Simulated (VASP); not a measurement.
# Ca2C (Pnma) in VASP: single point with PBE

Aim: the single point of Ca2C with PBE.

Everything below comes from runs of VASP 6.6.1. Logs are shortened: lines on timing, memory, paths and dates and some standing lists are left out, and cuts for length are marked.

## 1. The cell of the first run

The structure is orthorhombic, space group Pnma (No. 62). Conventional cell: a = 6.056 Å, b = 3.978 Å, c = 7.259 Å, α = 90.00°, β = 90.00°, γ = 90.00°. Ca (site symmetry m) has 4 C at 2.39 to 2.45 Å and 8 Ca at 2.81 to 3.12 Å within 3.2 Å. Ca (site symmetry m) has 6 C at 2.43 to 3.42 Å and 10 Ca at 2.81 to 3.23 Å within 3.5 Å. Within 3.2 Å of C (site symmetry m) lie 9 Ca at 2.39 to 2.97 Å.

## 2. Single point, PBE

INCAR reads:

```
SYSTEM = Ca2C
PREC = Accurate
ENCUT = 520
EDIFF = 1E-6
ISMEAR = 0
SIGMA = 0.02
LREAL = .False.
LASPH = .True.
NELM = 100
ALGO = Normal
ISIF = 2
LWAVE = .False.
LCHARG = .True.
GGA = PE
LELF = .True.
LVHAR = .True.
NBANDS = 60
```

KPOINTS reads:

```
regular mesh
0
Gamma
  6 8 4
  0 0 0
```

POSCAR reads:

```
Ca2C
1.0
    6.0556360348      0.0000000000      0.0000000000
    0.0000000000      3.9777097682      0.0000000000
    0.0000000000      0.0000000000      7.2592196461
Ca C
8 4
Direct
    0.3471325587      0.7500000000      0.0880886926
    0.6528674413      0.2500000000      0.9119113074
    0.8471325587      0.7500000000      0.4119113074
    0.1528674413      0.2500000000      0.5880886926
    0.0121258116      0.2500000000      0.1751966401
    0.9878741884      0.7500000000      0.8248033599
    0.5121258116      0.2500000000      0.3248033599
    0.4878741884      0.7500000000      0.6751966401
    0.7514128499      0.2500000000      0.5931500843
    0.2485871501      0.7500000000      0.4068499157
    0.2514128499      0.2500000000      0.9068499157
    0.7485871501      0.7500000000      0.0931500843
```

Potentials or basis: VASP PAW PBE potentials, release 64 (Ca_sv, C).

Launch:

```sh
$ cat potpaw_PBE.64/Ca_sv/POTCAR potpaw_PBE.64/C/POTCAR > POTCAR
$ mpirun -np 1 vasp_std > vasp.out
```

OUTCAR:

```text
SYSTEM = Ca2C
   PREC = Accurate
   ENCUT = 520
   EDIFF = 1E-6
   ISMEAR = 0
   LREAL = .False.
   LASPH = .True.
   NELM = 100
   ISIF = 2
   GGA = PE

 ion  position               nearest neighbor table
   1  0.347  0.750  0.088-  10 2.39  12 2.43  11 2.45  11 2.45   7 2.81   7 2.81   6 2.90   5 2.91
                             5 2.91   2 3.00   2 3.00   8 3.12
   2  0.653  0.250  0.912-   9 2.39  11 2.43  12 2.45  12 2.45   8 2.81   8 2.81   5 2.90   6 2.91
                             6 2.91   1 3.00   1 3.00   7 3.12
   3  0.847  0.750  0.412-  12 2.39  10 2.43   9 2.45   9 2.45   5 2.81   5 2.81   8 2.90   7 2.91
                             7 2.91   4 3.00   4 3.00   6 3.12
   4  0.153  0.250  0.588-  11 2.39   9 2.43  10 2.45  10 2.45   6 2.81   6 2.81   7 2.90   8 2.91
                             8 2.91   3 3.00   3 3.00   5 3.12
   5  0.012  0.250  0.175-  11 2.43  12 2.62  12 2.62   3 2.81   3 2.81   2 2.90   1 2.91   1 2.91
                             4 3.12
   6  0.988  0.750  0.825-  12 2.43  11 2.62  11 2.62   4 2.81   4 2.81   1 2.90   2 2.91   2 2.91
                             3 3.12
   7  0.512  0.250  0.325-   9 2.43  10 2.62  10 2.62   1 2.81   1 2.81   4 2.90   3 2.91   3 2.91
                             2 3.12
   8  0.488  0.750  0.675-  10 2.43   9 2.62   9 2.62   2 2.81   2 2.81   3 2.90   4 2.91   4 2.91
                             1 3.12
   9  0.751  0.250  0.593-   2 2.39   7 2.43   4 2.43   3 2.45   3 2.45   8 2.62   8 2.62
  10  0.249  0.750  0.407-   1 2.39   8 2.43   3 2.43   4 2.45   4 2.45   7 2.62   7 2.62
  11  0.251  0.250  0.907-   4 2.39   5 2.43   2 2.43   1 2.45   1 2.45   6 2.62   6 2.62
  12  0.749  0.750  0.093-   3 2.39   6 2.43   1 2.43   2 2.45   2 2.45   5 2.62   5 2.62

  LATTYP: Found a simple orthorhombic cell.
 ALAT       =     3.9777097682
 B/A-ratio  =     1.5223926299
 C/A-ratio  =     1.8249746887

  Lattice vectors:

 A1 = (   0.0000000000,  -3.9777097682,   0.0000000000)
 A2 = (   6.0556360348,   0.0000000000,   0.0000000000)
 A3 = (   0.0000000000,   0.0000000000,   7.2592196461)

Analysis of symmetry for initial positions (statically):
=====================================================================
 Subroutine PRICEL returns:
 Original cell was already a primitive cell.

 Routine SETGRP: Setting up the symmetry group for a
 simple orthorhombic supercell.

 Subroutine GETGRP returns: Found  8 space group operations
 (whereof  2 operations were pure point group operations)
 out of a pool of  8 trial point group operations.

The static configuration has the point symmetry S_2 .
 The point group associated with its full space group is D_2h.

Analysis of symmetry for dynamics (positions and initial velocities):
=====================================================================
 Subroutine PRICEL returns:
 Original cell was already a primitive cell.

 Routine SETGRP: Setting up the symmetry group for a
 simple orthorhombic supercell.

 Subroutine GETGRP returns: Found  8 space group operations
 (whereof  2 operations were pure point group operations)
 out of a pool of  8 trial point group operations.

The dynamic configuration has the point symmetry S_2 .
 The point group associated with its full space group is D_2h.

 Subroutine INISYM returns: Found  8 space group operations
 (whereof  2 operations are pure point group operations),
 and found     1 'primitive' translations

----------------------------------------------------------------------------------------

                                     Primitive cell

  volume of cell :     174.8569

  direct lattice vectors                    reciprocal lattice vectors
     6.055636035  0.000000000  0.000000000     0.165135420  0.000000000  0.000000000
     0.000000000  3.977709768  0.000000000     0.000000000  0.251400946  0.000000000
     0.000000000  0.000000000  7.259219646     0.000000000  0.000000000  0.137755854

  length of vectors
     6.055636035  3.977709768  7.259219646     0.165135420  0.251400946  0.137755854

  position of ions in fractional coordinates (direct lattice)
     0.347132559  0.750000000  0.088088693
     0.652867441  0.250000000  0.911911307
     0.847132559  0.750000000  0.411911307
     0.152867441  0.250000000  0.588088693
     0.012125812  0.250000000  0.175196640
     0.987874188  0.750000000  0.824803360
     0.512125812  0.250000000  0.324803360
     0.487874188  0.750000000  0.675196640
     0.751412850  0.250000000  0.593150084
     0.248587150  0.750000000  0.406849916
     0.251412850  0.250000000  0.906849916
     0.748587150  0.750000000  0.093150084

  ion indices of the primitive-cell ions
   primitive index   ion index
                 1           1
                 2           2
                 3           3
                 4           4
                 5           5
                 6           6
                 7           7
                 8           8
                 9           9
                10          10
                11          11
                12          12

----------------------------------------------------------------------------------------

 KPOINTS: regular mesh

Automatic generation of k-mesh.
 Grid dimensions read from file:
 generate k-points for:    6    8    4

 Generating k-lattice:

  Cartesian coordinates                     Fractional coordinates (reciprocal lattice)
     0.027522570  0.000000000  0.000000000     0.166666667  0.000000000  0.000000000
     0.000000000  0.031425118  0.000000000     0.000000000  0.125000000  0.000000000
     0.000000000  0.000000000  0.034438963     0.000000000  0.000000000  0.250000000

  Length of vectors
     0.027522570  0.031425118  0.034438963

  Shift w.r.t. Gamma in fractional coordinates (k-lattice)
     0.000000000  0.000000000  0.000000000

 Subroutine IBZKPT returns following result:
 ===========================================

 Found     60 irreducible k-points:

 Following reciprocal coordinates:
            Coordinates               Weight
  0.000000  0.000000  0.000000      1.000000
  0.166667  0.000000  0.000000      2.000000
  0.333333  0.000000  0.000000      2.000000
  0.500000  0.000000  0.000000      1.000000
  0.000000  0.125000  0.000000      2.000000
  0.166667  0.125000  0.000000      4.000000
[... 16 lines left out ...]
  0.333333  0.000000  0.250000      4.000000
  0.500000  0.000000  0.250000      2.000000
 [... further k-points ...]
   k-points           NKPTS =     60   k-points in BZ     NKDIM =     60   number of bands    NBANDS=     60
   number of dos      NEDOS =    301   number of ions     NIONS =     12
   total plane-waves  NPLWV =  77760
   dimension x,y,z NGX =    48 NGY =   30 NGZ =   54
   dimension x,y,z NGXF=    96 NGYF=   60 NGZF=  108
   ions per type =               8   4
   NGX,Y,Z   is equivalent  to a cutoff of  13.18, 12.54, 12.37 a.u.
   NGXF,Y,Z  is equivalent  to a cutoff of  26.35, 25.08, 24.73 a.u.
 SYSTEM =  Ca2C
   PREC   = accura    normal or accurate (medium, high low for compatibility)
   ISTART =      0    job   : 0-new  1-cont  2-samecut
   ICHARG =      2    charge: 1-file 2-atom 10-const
   ISPIN  =      1    spin polarized calculation?
   LNONCOLLINEAR =      F non collinear calculations
   LSORBIT =      F    spin-orbit coupling
   LASPH  =      T    aspherical Exc in radial PAW
   ENCUT  =  520.0 eV  38.22 Ry    6.18 a.u.  11.26  7.40 13.50*2*pi/ulx,y,z
   NELM   =    100;   NELMIN=  2; NELMDL= -5     # of ELM steps
   EDIFF  = 0.1E-05   stopping-criterion for ELM
   LREAL  =      F    real-space projection
   EDIFFG = 0.1E-04   stopping-criterion for IOM
   NSW    =      0    number of steps for IOM
   IBRION =     -1    ionic relax: 0-MD 1-quasi-New 2-CG
   NFREE  =      0    steps in history (QN), initial steepest desc. (CG)
   ISIF   =      2    stress and relaxation
   ISYM   =      2    0-nonsym 1-usesym 2-fastsym
   POTIM  = 0.5000    time-step for ionic-motion
   TEBEG  =    0.0;   TEEND  =   0.0 temperature during run
   PSTRESS=    0.0 pullay stress
   NELECT =      96.0000    total number of electrons
   NUPDOWN=      -1.0000    fix difference up-down
   EMIN   =  10.00;   EMAX   =-10.00  energy-range for DOS
   EFERMI =   0.00;   METHOD = LEGACY
   ISMEAR =     0;   SIGMA  =   0.02  broadening in eV -4-tet -1-fermi 0-gaus
   EFERMI_NEDOS =   21; number of points for ismear=-14 and -15
   IALGO  =     38    algorithm
   IMIX   =      4    mixing-type and parameters
     AMIX     =   0.40;   BMIX     =  1.00
     AMIX_MAG =   1.60;   BMIX_MAG =  1.00
  volume/ion in A,a.u.               =      14.57        98.33
  Fermi-wavevector in a.u.,A,eV,Ry     =   1.340513  2.533202 24.449325  1.796975
  Thomas-Fermi vector in A             =   2.468820
   LORBIT       =      0    0 simple, 1 ext, 2 COOP (PROOUT), +10 PAW based schemes
   GGA     = PE    functional components
   LHFCALC =     F    Hartree Fock is set to
   AEXX    =    0.0000 exact exchange contribution
   IVDW    =     0    specifies the selected vdW correction
   LEPSILON=     F    determine dielectric tensor
   LRPA    =     F    only Hartree local field effects (RPA)
 non-spin polarized calculation
 Gauss-broadening in eV      SIGMA  =   0.02
  energy-cutoff  :      520.00
  volume of cell :      174.86
 maximum number of plane-waves:      4751
 NGX is ok and might be reduce to    48

 number of electron      95.9999993 magnetization

 Free energy of the ion-electron system (eV)
  ---------------------------------------------------
  ext. energy  EPLUGINS =         0.00000000
  ---------------------------------------------------
  free energy    TOTEN  =       -44.27144917 eV

  energy without entropy =      -44.27144917  energy(sigma->0) =      -44.27144917

 E-fermi :   5.6531     XC(G=0): -11.0444

 val. band max:        5.5046437292   @ k =   0.0000   0.0000   0.0000
 cond. band min:       6.1192521012   @ k =   0.0000   0.0000   0.0000
 fundamental gap:      0.6146083721
 Fermi energy:         5.6530625327

 k-point     1 :       0.0000    0.0000    0.0000
  band No.  band energies     occupation
      1     -34.6518      2.00000
      2     -34.5341      2.00000
      3     -34.5071      2.00000
      4     -34.4555      2.00000
      5     -33.9316      2.00000
      6     -33.8489      2.00000
[... 52 lines left out ...]
     59       9.2047      0.00000
     60       9.5623      0.00000

 k-point     2 :       0.1667    0.0000    0.0000
  band No.  band energies     occupation
      1     -34.6426      2.00000
      2     -34.5290      2.00000
      3     -34.5174      2.00000
      4     -34.4608      2.00000
      5     -33.9306      2.00000
      6     -33.8613      2.00000
[... 52 lines left out ...]
     59       9.2684      0.00000
     60       9.3102      0.00000

 k-point     3 :       0.3333    0.0000    0.0000
  band No.  band energies     occupation
      1     -34.6169      2.00000
      2     -34.5448      2.00000
      3     -34.5150      2.00000
      4     -34.4754      2.00000
      5     -33.9243      2.00000
      6     -33.8855      2.00000
[... 1312 lines left out ...]
     59       9.0972      0.00000
     60       9.4873      0.00000

 k-point    24 :       0.5000    0.0000    0.2500
  band No.  band energies     occupation
      1     -34.5746      2.00000
      2     -34.5746      2.00000
      3     -34.5033      2.00000
      4     -34.5033      2.00000
      5     -33.9062      2.00000
      6     -33.9062      2.00000
[... 52 lines left out ...]
     59       9.2681      0.00000
     60       9.2681      0.00000

 [... further k-points ...]

------------------------ aborting loop because EDIFF is reached ----------------------------------------

  FORCE on cell =-STRESS in cart. coord.  units (eV):
  Direction    XX          YY          ZZ          XY          YZ          ZX
  --------------------------------------------------------------------------------------
  -------------------------------------------------------------------------------------
  Total       26.7906217     26.8144488     26.8681712     -0.0000000      0.0000000      0.0000000
  in kB      245.4768723    245.6951951    246.1874418     -0.0000000      0.0000000      0.0000000
  external PRESSURE =     245.7865031 kB  Pullay stress =       0.0000000 kB

 VOLUME and BASIS-vectors are now :
 -----------------------------------------------------------------------------
  energy-cutoff  :      520.00
  volume of cell :      174.86
      direct lattice vectors                 reciprocal lattice vectors
     6.055636035  0.000000000  0.000000000     0.165135420  0.000000000  0.000000000
     0.000000000  3.977709768  0.000000000     0.000000000  0.251400946  0.000000000
     0.000000000  0.000000000  7.259219646     0.000000000  0.000000000  0.137755854

 POSITION                                       TOTAL-FORCE (eV/Angst)
 -----------------------------------------------------------------------------------
      2.10211      2.98328      0.63946        -0.001357     -0.000000     -0.006640
      3.95353      0.99443      6.61976         0.001357     -0.000000      0.006640
      5.12993      2.98328      2.99015        -0.001357     -0.000000      0.006640
      0.92571      0.99443      4.26906         0.001357     -0.000000     -0.006640
      0.07343      0.99443      1.27179         0.002543      0.000000      0.007607
      5.98221      2.98328      5.98743        -0.002543     -0.000000     -0.007607
      3.10125      0.99443      2.35782         0.002543      0.000000     -0.007607
      2.95439      2.98328      4.90140        -0.002543     -0.000000      0.007607
      4.55028      0.99443      4.30581        -0.000233      0.000000      0.006189
      1.50535      2.98328      2.95341         0.000233      0.000000     -0.006189
      1.52246      0.99443      6.58302        -0.000233      0.000000     -0.006189
      4.53317      2.98328      0.67620         0.000233     -0.000000      0.006189
 -----------------------------------------------------------------------------------
    total drift:                                0.000000     -0.000000     -0.000000

  FREE ENERGIE OF THE ION-ELECTRON SYSTEM (eV)
  ---------------------------------------------------
  free  energy   TOTEN  =       -44.2714491748 eV

  energy  without entropy=      -44.2714491748  energy(sigma->0) =      -44.27144917
```

Wall time 13 min (1 thread of Intel Xeon Platinum 8259CL at 2.50GHz (Skylake/Cascade Lake), shared host); peak memory 0.56 GiB.

Results:

* Free energy: -44.2714 eV
* Pressure: 24.6 GPa
* Largest force: 0.008 eV/Å
* Band gap on the k mesh: 0.61 eV

Forces in eV/Å, atoms in the order of the input:
```
Ca  -0.001  0.000 -0.007
Ca   0.001  0.000  0.007
Ca  -0.001  0.000  0.007
Ca   0.001  0.000 -0.007
Ca   0.003  0.000  0.008
Ca  -0.003  0.000 -0.008
Ca   0.003  0.000 -0.008
Ca  -0.003  0.000  0.008
C    0.000  0.000  0.006
C    0.000  0.000 -0.006
C    0.000  0.000 -0.006
C    0.000  0.000  0.006
```

Caveat: the cell stands under pressure; semilocal functionals underestimate gaps, and a narrow one can read as zero.
